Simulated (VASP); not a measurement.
# CdI2 (P-3m1) in VASP: further runs, part 3 of 3

VASP 6.6.1.

### 5 Single point, PBE

This run uses another cell than the first one, of 37.09 Å³/atom.

INCAR

```
PREC = Accurate
ENCUT = 500
EDIFF = 1E-6
ISMEAR = -1
SIGMA = 0.01
LREAL = F
LASPH = T
NELM = 120
ALGO = Normal
ISIF = 2
LWAVE = F
LCHARG = F
GGA = PE
NBANDS = 20
GGA_COMPAT = F
```

KPOINTS

```
regular mesh
0
Gamma
  5 5 3
```

POSCAR

```
CdI2
1.0
    4.2998485098      0.0000000000      0.0000000000
   -2.1499242549      3.7237782307      0.0000000000
    0.0000000000      0.0000000000      6.9492603508
Cd I
1 2
Direct
    0.0000000000      0.0000000000      0.0000000000
    0.3333333333      0.6666666667      0.2492000000
    0.6666666667      0.3333333333      0.7508000000
```

Potentials or basis: VASP PAW PBE potentials, release 64 (Cd, I).

Command:

```console
cat potpaw_PBE.64/Cd/POTCAR potpaw_PBE.64/I/POTCAR > POTCAR
mpirun -np 1 vasp_std > vasp.out
```

OUTCAR:

```text
PREC = Accurate
   ENCUT = 500
   EDIFF = 1E-6
   ISMEAR = -1
   LREAL = F
   LASPH = T
   NELM = 120
   ISIF = 2
   GGA = PE

 ion  position               nearest neighbor table
   1  0.000  0.000  0.000-   2 3.03   3 3.03   3 3.03   2 3.03   3 3.03   2 3.03
   2  0.333  0.667  0.249-   1 3.03   1 3.03   1 3.03
   3  0.667  0.333  0.751-   1 3.03   1 3.03   1 3.03

  LATTYP: Found a hexagonal cell.
 ALAT       =     4.2998485098
 C/A-ratio  =     1.6161639962

  Lattice vectors:

 A1 = (   4.2998485098,   0.0000000000,   0.0000000000)
 A2 = (  -2.1499242549,   3.7237782307,   0.0000000000)
 A3 = (   0.0000000000,   0.0000000000,   6.9492603508)

Analysis of symmetry for initial positions (statically):
=====================================================================
 Subroutine PRICEL returns:
 Original cell was already a primitive cell.

 Routine SETGRP: Setting up the symmetry group for a
 hexagonal supercell.

 Subroutine GETGRP returns: Found 12 space group operations
[... 149 lines left out ...]
  ---------------------------------------------------
  free energy    TOTEN  =        -5.51434323 eV

  energy without entropy =       -5.51434323  energy(sigma->0) =       -5.51434323

 E-fermi :   1.9059     XC(G=0):  -8.3948

 val. band max:        1.6235581669   @ k =   0.2000  -0.0000   0.0000
 cond. band min:       4.0049791768   @ k =   0.0000   0.0000   0.0000
 fundamental gap:      2.3814210099
 Fermi energy:         1.9058829011

 k-point     1 :       0.0000    0.0000    0.0000
  band No.  band energies     occupation
      1     -10.2871      2.00000
      2      -9.6499      2.00000
      3      -5.8653      2.00000
      4      -5.8653      2.00000
      5      -5.7586      2.00000
      6      -5.6887      2.00000
[... 265 lines left out ...]
     19      10.2783      0.00000
     20      11.1154      0.00000

------------------------ aborting loop because EDIFF is reached ----------------------------------------

  FORCE on cell =-STRESS in cart. coord.  units (eV):
  Direction    XX          YY          ZZ          XY          YZ          ZX
  --------------------------------------------------------------------------------------
  -------------------------------------------------------------------------------------
  Total        0.4288111      0.4288112      0.4452890      0.0000000      0.0000000     -0.0000000
  in kB        6.1744902      6.1744908      6.4117564      0.0000000      0.0000000     -0.0000000
  external PRESSURE =       6.2535791 kB  Pullay stress =       0.0000000 kB

 VOLUME and BASIS-vectors are now :
 -----------------------------------------------------------------------------
  energy-cutoff  :      500.00
  volume of cell :      111.27
      direct lattice vectors                 reciprocal lattice vectors
     4.299848510  0.000000000  0.000000000     0.232566333  0.134272228  0.000000000
    -2.149924255  3.723778231  0.000000000     0.000000000  0.268544456  0.000000000
     0.000000000  0.000000000  6.949260351     0.000000000  0.000000000  0.143900207

 POSITION                                       TOTAL-FORCE (eV/Angst)
 -----------------------------------------------------------------------------------
      0.00000      0.00000      0.00000         0.000000     -0.000000      0.000000
     -0.00000      2.48252      1.73176         0.000000     -0.000000     -0.069306
      2.14992      1.24126      5.21750        -0.000000      0.000000      0.069306
 -----------------------------------------------------------------------------------
    total drift:                                0.000000     -0.000000      0.000000

  FREE ENERGIE OF THE ION-ELECTRON SYSTEM (eV)
  ---------------------------------------------------
  free  energy   TOTEN  =        -5.5143432281 eV

  energy  without entropy=       -5.5143432281  energy(sigma->0) =       -5.51434323
```

stdout:

```text
POSCAR found type information on POSCAR CdI
 POSCAR found :  2 types and       3 ions
 scaLAPACK will be used
 LDA part: xc-table for (Slater+PW92), standard interpolation
 POSCAR, INCAR and KPOINTS ok, starting setup
 FFT: planning ... GRIDC
 FFT: planning ... GRID_SOFT
 FFT: planning ... GRID
 WAVECAR not read
 entering main loop
```

It took 18 s on 1 thread of AMD EPYC 7R13 (Zen 3), shared host; peak memory 0.2 GiB.

What came out:

```
Free energy            : -5.5143 eV
Pressure               : 0.6 GPa
Largest force          : 0.069 eV/Å
Band gap on the k mesh : 2.38 eV (least direct gap 2.46 eV)
```

Forces on the atoms (eV/Å):
```
Cd   0.000  0.000  0.000
I    0.000  0.000 -0.069
I    0.000  0.000  0.069
```

Caveat: spin-orbit coupling is left out, which moves the levels of the heavy elements; this functional lacks dispersion, which binds layers or chains, so the pressure and a relaxed spacing across them are unreliable. A k mesh can miss the band edges.

### 6 Single point, PBE

This run uses another cell than the first one, of 38.16 Å³/atom.

INCAR

```
SYSTEM = CdI2
PREC = Accurate ; ENCUT = 500
EDIFF = 1E-6 ; ISMEAR = -1
SIGMA = 0.01 ; LREAL = .False.
LASPH = .True. ; NELM = 120
ALGO = Normal ; ISIF = 2
LWAVE = .False. ; LCHARG = .False.
GGA = PE ; NBANDS = 20
GGA_COMPAT = .False.
```

KPOINTS

```
Automatic mesh
0
Gamma
  5 5 3
  0 0 0
```

POSCAR

```
CdI2
1.0
    4.3408019128      0.0000000000      0.0000000000
   -2.1704009564      3.7592449199      0.0000000000
    0.0000000000      0.0000000000      7.0154477662
Cd I
1 2
Direct
    0.0000000000      0.0000000000      0.0000000000
    0.3333333333      0.6666666667      0.2492000000
    0.6666666667      0.3333333333      0.7508000000
```

Potentials or basis: VASP PAW PBE potentials, release 64 (Cd, I).

Command:

```console
cat potpaw_PBE.64/Cd/POTCAR potpaw_PBE.64/I/POTCAR > POTCAR
mpirun -np 1 vasp_std > vasp.out
```

OUTCAR:

```text
SYSTEM = CdI2
   PREC = Accurate
   ENCUT = 500
   EDIFF = 1E-6
   ISMEAR = -1
   LREAL = .False.
   LASPH = .True.
   NELM = 120
   ISIF = 2
   GGA = PE

 ion  position               nearest neighbor table
   1  0.000  0.000  0.000-   2 3.06   3 3.06   3 3.06   2 3.06   3 3.06   2 3.06
   2  0.333  0.667  0.249-   1 3.06   1 3.06   1 3.06
   3  0.667  0.333  0.751-   1 3.06   1 3.06   1 3.06

  LATTYP: Found a hexagonal cell.
 ALAT       =     4.3408019128
 C/A-ratio  =     1.6161639962

  Lattice vectors:
[... 452 lines left out ...]

  FORCE on cell =-STRESS in cart. coord.  units (eV):
  Direction    XX          YY          ZZ          XY          YZ          ZX
  --------------------------------------------------------------------------------------
  -------------------------------------------------------------------------------------
  Total       -0.1635030     -0.1635030     -0.1237734      0.0000000     -0.0000000      0.0000000
  in kB       -2.2882860     -2.2882862     -1.7322551      0.0000000     -0.0000000      0.0000000
  external PRESSURE =      -2.1029424 kB  Pullay stress =       0.0000000 kB

 VOLUME and BASIS-vectors are now :
 -----------------------------------------------------------------------------
  energy-cutoff  :      500.00
  volume of cell :      114.48
      direct lattice vectors                 reciprocal lattice vectors
     4.340801913  0.000000000  0.000000000     0.230372180  0.133005433  0.000000000
    -2.170400956  3.759244920  0.000000000     0.000000000  0.266010867  0.000000000
     0.000000000  0.000000000  7.015447766     0.000000000  0.000000000  0.142542577

 POSITION                                       TOTAL-FORCE (eV/Angst)
 -----------------------------------------------------------------------------------
      0.00000      0.00000      0.00000        -0.000000     -0.000000      0.000000
     -0.00000      2.50616      1.74825         0.000000      0.000000     -0.204660
      2.17040      1.25308      5.26720         0.000000      0.000000      0.204660
 -----------------------------------------------------------------------------------
    total drift:                                0.000000     -0.000000     -0.000000

  FREE ENERGIE OF THE ION-ELECTRON SYSTEM (eV)
  ---------------------------------------------------
  free  energy   TOTEN  =        -5.5184851422 eV

  energy  without entropy=       -5.5184851422  energy(sigma->0) =       -5.51848514
```

Wall time 19 s (1 thread of AMD EPYC 7R13 (Zen 3), shared host); peak memory 0.2 GiB.

What came out:

* Free energy: -5.5185 eV
* Pressure: -0.2 GPa
* Largest force: 0.205 eV/Å
* Band gap on the k mesh: 2.29 eV (least direct gap 2.36 eV)

Forces in eV/Å, atoms in the order of the input:
```
Cd   0.000  0.000  0.000
I    0.000  0.000 -0.205
I    0.000  0.000  0.205
```

Caveat: spin-orbit coupling is left out, which moves the levels of the heavy elements; this functional lacks dispersion, which binds layers or chains, so the pressure and a relaxed spacing across them are unreliable.

### 7 Overview

```tsv
cell	gap on the mesh (eV)	pressure (GPa)	largest force (eV/Å)
a = 4.172, b = 4.172, c = 6.743 Å, angles 90.0, 90.0, 120.0°, 3 atoms	2.47	4.2	0.46
a = 4.216, b = 4.216, c = 6.813 Å, angles 90.0, 90.0, 120.0°, 3 atoms	2.45	2.8	0.26
a = 4.258, b = 4.258, c = 6.882 Å, angles 90.0, 90.0, 120.0°, 3 atoms	2.42	1.6	0.08
a = 4.300, b = 4.300, c = 6.949 Å, angles 90.0, 90.0, 120.0°, 3 atoms	2.38	0.6	0.07
a = 4.341, b = 4.341, c = 7.015 Å, angles 90.0, 90.0, 120.0°, 3 atoms	2.29	-0.2	0.20
```

Alike in all rows: task single point; level PBE; potentials or basis VASP PAW PBE potentials, release 64 (Cd, I); no spin polarisation; k mesh 5 × 5 × 3; cutoff (eV) 500; smearing fermi-dirac 0.01 eV.

Caveats: spin-orbit coupling is left out, which moves the levels of the heavy elements; this functional lacks dispersion, which binds layers or chains, so the pressure and a relaxed spacing across them are unreliable; the cell stands under pressure (at least some runs).

Absolute energies hang on the potentials; compare differences alone.
